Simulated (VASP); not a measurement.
# La (Fm-3m) in VASP: notebook

The runs below take La through single point, with PBE.

Everything below comes from runs of VASP 6.6.1. Logs are shortened: lines on timing, memory, paths and dates and some standing lists are left out, and cuts for length are marked.

## (1) The cell of the first run

It takes space group Fm-3m (No. 225, cubic). The conventional cell has a = 5.305 Å, b = 5.305 Å, c = 5.305 Å, α = 90.00°, β = 90.00°, γ = 90.00°. Within 4.9 Å of La (site symmetry m-3m) lie 12 La at 3.75 Å.

This isn't the form of La at room conditions, which is double hcp.

## (2) Single point, PBE

INCAR

```
PREC = Accurate
ENCUT = 500
EDIFF = 1E-6
ISMEAR = 0
SIGMA = 0.05
LREAL = F
LASPH = T
NELM = 200
ALGO = Normal
ISIF = 2
LWAVE = F
LCHARG = T
GGA = PE
LELF = T
LVHAR = T
NBANDS = 12
GGA_COMPAT = F
LMAXMIX = 6
```

KPOINTS

```
Automatic mesh
0
Gamma
  14 14 14
```

POSCAR

```
La
1.0
    0.0000000000      2.6525364347      2.6525364347
    2.6525364347      0.0000000000      2.6525364347
    2.6525364347      2.6525364347      0.0000000000
La
1
Direct
    0.0000000000      0.0000000000      0.0000000000
```

Potentials or basis: VASP PAW PBE potentials, release 64 (La).

The run is started by

```
$ cat potpaw_PBE.64/La/POTCAR > POTCAR
$ mpirun -np 1 vasp_std > vasp.out
```

OUTCAR:

```text
PREC = Accurate
   ENCUT = 500
   EDIFF = 1E-6
   ISMEAR = 0
   LREAL = F
   LASPH = T
   NELM = 200
   ISIF = 2
   GGA = PE

 ion  position               nearest neighbor table
   1  0.000  0.000  0.000-

  LATTYP: Found a face centered cubic cell.
 ALAT       =     5.3050728694

  Lattice vectors:

 A1 = (   0.0000000000,   2.6525364347,   2.6525364347)
 A2 = (   2.6525364347,   0.0000000000,   2.6525364347)
 A3 = (   2.6525364347,   2.6525364347,   0.0000000000)

Analysis of symmetry for initial positions (statically):
=====================================================================
 Subroutine PRICEL returns:
 Original cell was already a primitive cell.

 Routine SETGRP: Setting up the symmetry group for a
 face centered cubic supercell.

 Subroutine GETGRP returns: Found 48 space group operations
 (whereof 48 operations were pure point group operations)
 out of a pool of 48 trial point group operations.

The static configuration has the point symmetry O_h .

Analysis of symmetry for dynamics (positions and initial velocities):
=====================================================================
 Subroutine PRICEL returns:
 Original cell was already a primitive cell.

 Routine SETGRP: Setting up the symmetry group for a
 face centered cubic supercell.

 Subroutine GETGRP returns: Found 48 space group operations
 (whereof 48 operations were pure point group operations)
 out of a pool of 48 trial point group operations.

The dynamic configuration has the point symmetry O_h .

 Subroutine INISYM returns: Found 48 space group operations
 (whereof 48 operations are pure point group operations),
 and found     1 'primitive' translations

----------------------------------------------------------------------------------------

                                     Primitive cell

  volume of cell :      37.3262

  direct lattice vectors                    reciprocal lattice vectors
     0.000000000  2.652536435  2.652536435    -0.188498825  0.188498825  0.188498825
     2.652536435  0.000000000  2.652536435     0.188498825 -0.188498825  0.188498825
     2.652536435  2.652536435  0.000000000     0.188498825  0.188498825 -0.188498825

  length of vectors
     3.751253001  3.751253001  3.751253001     0.326489541  0.326489541  0.326489541

  position of ions in fractional coordinates (direct lattice)
     0.000000000  0.000000000  0.000000000

  ion indices of the primitive-cell ions
   primitive index   ion index
                 1           1

----------------------------------------------------------------------------------------

 KPOINTS: Automatic mesh

Automatic generation of k-mesh.
 Grid dimensions read from file:
 generate k-points for:   14   14   14

 Generating k-lattice:

  Cartesian coordinates                     Fractional coordinates (reciprocal lattice)
    -0.013464202  0.013464202  0.013464202     0.071428571  0.000000000  0.000000000
     0.013464202 -0.013464202  0.013464202     0.000000000  0.071428571  0.000000000
     0.013464202  0.013464202 -0.013464202     0.000000000  0.000000000  0.071428571

  Length of vectors
     0.023320682  0.023320682  0.023320682

  Shift w.r.t. Gamma in fractional coordinates (k-lattice)
     0.000000000  0.000000000  0.000000000

 Subroutine IBZKPT returns following result:
 ===========================================

 Found    104 irreducible k-points:

 Following reciprocal coordinates:
            Coordinates               Weight
  0.000000  0.000000  0.000000      1.000000
  0.071429  0.000000  0.000000      8.000000
  0.142857  0.000000  0.000000      8.000000
  0.214286  0.000000  0.000000      8.000000
  0.285714  0.000000  0.000000      8.000000
  0.357143  0.000000  0.000000      8.000000
[... 16 lines left out ...]
  0.214286  0.142857  0.000000     24.000000
  0.285714  0.142857  0.000000     24.000000
 [... further k-points ...]
   k-points           NKPTS =    104   k-points in BZ     NKDIM =    104   number of bands    NBANDS=     12
   number of dos      NEDOS =    301   number of ions     NIONS =      1
   total plane-waves  NPLWV =  21952
   dimension x,y,z NGX =    28 NGY =   28 NGZ =   28
   dimension x,y,z NGXF=    56 NGYF=   56 NGZF=   56
   ions per type =               1
   NGX,Y,Z   is equivalent  to a cutoff of  12.41, 12.41, 12.41 a.u.
   NGXF,Y,Z  is equivalent  to a cutoff of  24.82, 24.82, 24.82 a.u.
 SYSTEM =  unknown system
   PREC   = accura    normal or accurate (medium, high low for compatibility)
   ISTART =      0    job   : 0-new  1-cont  2-samecut
   ICHARG =      2    charge: 1-file 2-atom 10-const
   ISPIN  =      1    spin polarized calculation?
   LNONCOLLINEAR =      F non collinear calculations
   LSORBIT =      F    spin-orbit coupling
   LASPH  =      T    aspherical Exc in radial PAW
   ENCUT  =  500.0 eV  36.75 Ry    6.06 a.u.   6.84  6.84  6.84*2*pi/ulx,y,z
   NELM   =    200;   NELMIN=  2; NELMDL= -5     # of ELM steps
   EDIFF  = 0.1E-05   stopping-criterion for ELM
   LREAL  =      F    real-space projection
   EDIFFG = 0.1E-04   stopping-criterion for IOM
   NSW    =      0    number of steps for IOM
   IBRION =     -1    ionic relax: 0-MD 1-quasi-New 2-CG
   NFREE  =      0    steps in history (QN), initial steepest desc. (CG)
   ISIF   =      2    stress and relaxation
   ISYM   =      2    0-nonsym 1-usesym 2-fastsym
   POTIM  = 0.5000    time-step for ionic-motion
   TEBEG  =    0.0;   TEEND  =   0.0 temperature during run
   PSTRESS=    0.0 pullay stress
   NELECT =      11.0000    total number of electrons
   NUPDOWN=      -1.0000    fix difference up-down
   EMIN   =  10.00;   EMAX   =-10.00  energy-range for DOS
   EFERMI =   0.00;   METHOD = LEGACY
   ISMEAR =     0;   SIGMA  =   0.05  broadening in eV -4-tet -1-fermi 0-gaus
   EFERMI_NEDOS =   21; number of points for ismear=-14 and -15
   IALGO  =     38    algorithm
   IMIX   =      4    mixing-type and parameters
     AMIX     =   0.40;   BMIX     =  1.00
     AMIX_MAG =   1.60;   BMIX_MAG =  1.00
  volume/ion in A,a.u.               =      37.33       251.89
  Fermi-wavevector in a.u.,A,eV,Ry     =   1.089434  2.058732 16.148307  1.186867
  Thomas-Fermi vector in A             =   2.225637
   LORBIT       =      0    0 simple, 1 ext, 2 COOP (PROOUT), +10 PAW based schemes
   GGA     = PE    functional components
   LHFCALC =     F    Hartree Fock is set to
   AEXX    =    0.0000 exact exchange contribution
   IVDW    =     0    specifies the selected vdW correction
   LEPSILON=     F    determine dielectric tensor
   LRPA    =     F    only Hartree local field effects (RPA)
 non-spin polarized calculation
 Gauss-broadening in eV      SIGMA  =   0.05
  energy-cutoff  :      500.00
  volume of cell :       37.33
 maximum number of plane-waves:       961
   NGX = 13   NGY = 13   NGZ = 13

 number of electron      10.9999999 magnetization

 Free energy of the ion-electron system (eV)
  ---------------------------------------------------
  ext. energy  EPLUGINS =         0.00000000
  ---------------------------------------------------
  free energy    TOTEN  =        -4.87755513 eV

  energy without entropy =       -4.87428837  energy(sigma->0) =       -4.87592175

 E-fermi :   7.8170     XC(G=0):  -9.5405

 val. band max:        7.8151763965   @ k =  -0.2857   0.5000   0.2143
 cond. band min:       7.8189681347   @ k =  -0.4286   0.2143   0.0000
 fundamental gap:      0.0037917381
 Fermi energy:         7.8170182074

 k-point     1 :       0.0000    0.0000    0.0000
  band No.  band energies     occupation
      1     -25.0569      2.00000
      2      -8.0603      2.00000
      3      -8.0603      2.00000
      4      -8.0603      2.00000
      5       4.6346      2.00000
      6       9.1142      0.00000
      7       9.3006      0.00000
      8       9.3006      0.00000
      9       9.3006      0.00000
     10       9.6049      0.00000
     11       9.6049      0.00000
     12       9.6049      0.00000

 k-point     2 :       0.0714    0.0000    0.0000
  band No.  band energies     occupation
      1     -25.0476      2.00000
      2      -8.1367      2.00000
      3      -8.0692      2.00000
      4      -8.0692      2.00000
      5       4.7868      2.00000
      6       8.8044      0.00000
      7       9.3183      0.00000
      8       9.3183      0.00000
      9       9.5111      0.00000
     10       9.6065      0.00000
     11       9.6065      0.00000
     12       9.6380      0.00000

 k-point     3 :       0.1429    0.0000    0.0000
  band No.  band energies     occupation
      1     -25.0216      2.00000
      2      -8.3447      2.00000
      3      -8.0939      2.00000
      4      -8.0939      2.00000
      5       5.1972      2.00000
      6       8.4536      0.00000
      7       9.3463      0.00000
      8       9.3464      0.00000
      9       9.4989      0.00000
     10       9.6113      0.00000
     11       9.6113      0.00000
     12       9.8539      0.00000
[... 286 lines left out ...]
 k-point    23 :       0.2143    0.1429    0.0000
  band No.  band energies     occupation
      1     -24.9816      2.00000
      2      -8.5218      2.00000
      3      -8.2020      2.00000
      4      -8.1910      2.00000
      5       5.8106      2.00000
      6       7.8970      0.02371
      7       9.0742      0.00000
      8       9.4784      0.00000
      9       9.5182      0.00000
     10       9.7273      0.00000
     11       9.7491      0.00000
     12       9.9117      0.00000

 k-point    24 :       0.2857    0.1429    0.0000
  band No.  band energies     occupation
      1     -24.9444      2.00000
      2      -8.7702      2.00000
      3      -8.2464      2.00000
      4      -8.2337      2.00000
      5       6.2749      2.00000
      6       7.7991      1.38798
      7       8.8041      0.00000
      8       9.4901      0.00000
      9       9.5995      0.00000
     10       9.7256      0.00000
     11       9.7410      0.00000
     12       9.9983      0.00000

 [... further k-points ...]

------------------------ aborting loop because EDIFF is reached ----------------------------------------

  FORCE on cell =-STRESS in cart. coord.  units (eV):
  Direction    XX          YY          ZZ          XY          YZ          ZX
  --------------------------------------------------------------------------------------
  -------------------------------------------------------------------------------------
  Total       -0.0380329     -0.0380329     -0.0380329     -0.0000000     -0.0000000      0.0000000
  in kB       -1.6325123     -1.6325123     -1.6325123     -0.0000000     -0.0000000      0.0000000
  external PRESSURE =      -1.6325123 kB  Pullay stress =       0.0000000 kB

 VOLUME and BASIS-vectors are now :
 -----------------------------------------------------------------------------
  energy-cutoff  :      500.00
  volume of cell :       37.33
      direct lattice vectors                 reciprocal lattice vectors
     0.000000000  2.652536435  2.652536435    -0.188498825  0.188498825  0.188498825
     2.652536435  0.000000000  2.652536435     0.188498825 -0.188498825  0.188498825
     2.652536435  2.652536435  0.000000000     0.188498825  0.188498825 -0.188498825

 POSITION                                       TOTAL-FORCE (eV/Angst)
 -----------------------------------------------------------------------------------
      0.00000      0.00000      0.00000        -0.000000      0.000000      0.000000
 -----------------------------------------------------------------------------------
    total drift:                                0.000000     -0.000000     -0.000000

  FREE ENERGIE OF THE ION-ELECTRON SYSTEM (eV)
  ---------------------------------------------------
  free  energy   TOTEN  =        -4.8775551259 eV

  energy  without entropy=       -4.8742883734  energy(sigma->0) =       -4.87592175
```

Run time: 66 s. Hardware: 1 thread of AMD EPYC 7R13 (Zen 3), shared host; peak memory 0.17 GiB.

What came out:

| Item | Value |
| --- | --- |
| Free energy | -4.8776 eV |
| Pressure | -0.2 GPa |
| Band gap on the k mesh | zero (an odd number of electrons rules out a gap without spin polarisation) |

Caveat: spin-orbit coupling is left out, which moves the levels of the heavy elements.

## (3) Single point, PBE (37.18 Å³/atom)

This run uses another cell than the first one, of 37.18 Å³/atom.

INCAR

```
PREC     = Accurate       # precision mode
ENCUT    = 500            # plane-wave cutoff, eV
EDIFF    = 1E-6           # SCF threshold, eV
ISMEAR   = 0              # smearing method
SIGMA    = 0.05           # smearing width, eV
LREAL    = False          # projectors in reciprocal space
LASPH    = True           # aspherical terms in the spheres
NELM     = 200            # most SCF steps
ALGO     = Normal         # electronic algorithm
ISIF     = 2              # what is computed and relaxed
LWAVE    = False          # write WAVECAR
LCHARG   = True           # write CHGCAR
GGA      = PE             # functional
LELF     = True           # ELF
LVHAR    = True         
NBANDS   = 12             # bands
GGA_COMPAT= False        
LMAXMIX  = 6              # l up to which the mixer works
```

KPOINTS

```
regular mesh
0
Gamma
  14 14 14
```

POSCAR

```
La
1.0
    0.0000000000      2.6489949933      2.6489949933
    2.6489949933      0.0000000000      2.6489949933
    2.6489949933      2.6489949933      0.0000000000
La
1
Direct
    0.0000000000      0.0000000000      0.0000000000
```

Potentials or basis: VASP PAW PBE potentials, release 64 (La).

The run is started by

```
$ cat potpaw_PBE.64/La/POTCAR > POTCAR
$ mpirun -np 1 vasp_std > vasp.out
```

Wall time 51 s (1 thread of AMD EPYC 7R13 (Zen 3), shared host); peak memory 0.17 GiB.

Results (log left out):

* Free energy: -4.8776 eV
* Pressure: 0.0 GPa
* Band gap on the k mesh: zero (an odd number of electrons rules out a gap without spin polarisation)

Levels at points of the mesh, in eV from the Fermi level:
```csv
k point,band 2,band 3,band 4,band 5,band 6,band 7,band 8,band 9
"(0.00, 0.00, 0.00)",-15.86,-15.86,-15.86,-3.18,1.30,1.49,1.49,1.49
"(0.50, 0.00, 0.00)",-17.24,-16.04,-16.04,-1.71,1.28,1.28,1.32,1.82
"(0.50, 0.50, 0.00)",-17.15,-16.35,-16.35,-1.97,-1.38,1.88,1.89,1.89
```

Caveat: spin-orbit coupling is left out, which moves the levels of the heavy elements.

## (4) Single point, PBE (37.07 Å³/atom)

This run uses another cell than the first one, of 37.07 Å³/atom.

INCAR

```
PREC = Accurate
ENCUT = 500
EDIFF = 1E-6
ISMEAR = 0
SIGMA = 0.05
LREAL = F
LASPH = T
NELM = 200
ALGO = Normal
ISIF = 2
LWAVE = F
LCHARG = F
GGA = PE
NBANDS = 12
GGA_COMPAT = F
LMAXMIX = 6
```

KPOINTS is that of step 3.

POSCAR

```
La
1.0
    0.0000000000      2.6465000671      2.6465000671
    2.6465000671      0.0000000000      2.6465000671
    2.6465000671      2.6465000671      0.0000000000
La
1
Direct
    0.0000000000      0.0000000000      0.0000000000
```

The run is started by

```
$ cat potpaw_PBE.64/La/POTCAR > POTCAR
$ mpirun -np 1 vasp_std > vasp.out
```

Run time: 53 s. Hardware: 1 thread of AMD EPYC 7R13 (Zen 3), shared host; peak memory 0.17 GiB.

Results (log left out):

```
Free energy            : -4.8775 eV
Pressure               : 0.1 GPa
Band gap on the k mesh : zero (an odd number of electrons rules out a gap without spin polarisation)
```

Levels at points of the mesh, in eV from the Fermi level:
| k point | band 3 | band 4 | band 5 | band 6 | band 7 | band 8 |
| --- | --- | --- | --- | --- | --- | --- |
| (0.00, 0.00, 0.00) | -15.86 | -15.86 | -3.18 | 1.30 | 1.49 | 1.49 |
| (0.50, 0.00, 0.00) | -16.03 | -16.03 | -1.71 | 1.28 | 1.28 | 1.32 |
| (0.50, 0.50, 0.00) | -16.35 | -16.35 | -1.98 | -1.39 | 1.89 | 1.89 |

Caveat: spin-orbit coupling is left out, which moves the levels of the heavy elements.

## (5) Single point, PBE

This run uses another cell than the first one, of 37.07 Å³/atom.

INCAR

```
SYSTEM = La
PREC = Accurate
ENCUT = 500
EDIFF = 1E-6
ISMEAR = 0
SIGMA = 0.05
LREAL = .FALSE.
LASPH = .TRUE.
NELM = 200
ALGO = Normal
ISIF = 2
LWAVE = .FALSE.
LCHARG = .FALSE.
GGA = PE
NBANDS = 12
GGA_COMPAT = .FALSE.
LMAXMIX = 6
```

KPOINTS

```
regular mesh
0
G
  14 14 14
  0 0 0
```

POSCAR is that of step 4.

The run is started by

```
$ cat potpaw_PBE.64/La/POTCAR > POTCAR
$ mpirun -np 1 vasp_std > vasp.out
```

It took 48 s on 1 thread of AMD EPYC 7R13 (Zen 3), shared host; peak memory 0.17 GiB.

The run converged. Its results:

| Quantity | Value |
| --- | --- |
| Free energy | -4.8775 eV |
| Pressure | 0.1 GPa |
| Band gap on the k mesh | zero (an odd number of electrons rules out a gap without spin polarisation) |

Levels at points of the mesh, in eV from the Fermi level:
```csv
k point,band 2,band 3,band 4,band 5,band 6,band 7,band 8,band 9
"(0.00, 0.00, 0.00)",-15.86,-15.86,-15.86,-3.18,1.30,1.49,1.49,1.49
"(0.50, 0.00, 0.00)",-17.24,-16.03,-16.03,-1.71,1.28,1.28,1.32,1.83
"(0.50, 0.50, 0.00)",-17.15,-16.35,-16.35,-1.98,-1.39,1.89,1.89,1.89
```

Caveat: spin-orbit coupling is left out, which moves the levels of the heavy elements.

## (6) The runs side by side

```csv
cell,gap on the mesh (eV),pressure (GPa)
"a = 3.751 Å, angles 60.0°, 1 atom",none,-0.2
"a = 3.746 Å, angles 60.0°, 1 atom",none,0.0
"a = 3.743 Å, angles 60.0°, 1 atom",none,0.1
```

Alike in all rows: task single point; level PBE; potentials or basis VASP PAW PBE potentials, release 64 (La); no spin polarisation; k mesh 14 × 14 × 14; cutoff (eV) 500; smearing gaussian 0.05 eV.

Caveats: spin-orbit coupling is left out, which moves the levels of the heavy elements.

Absolute energies hang on the potentials; compare differences alone.
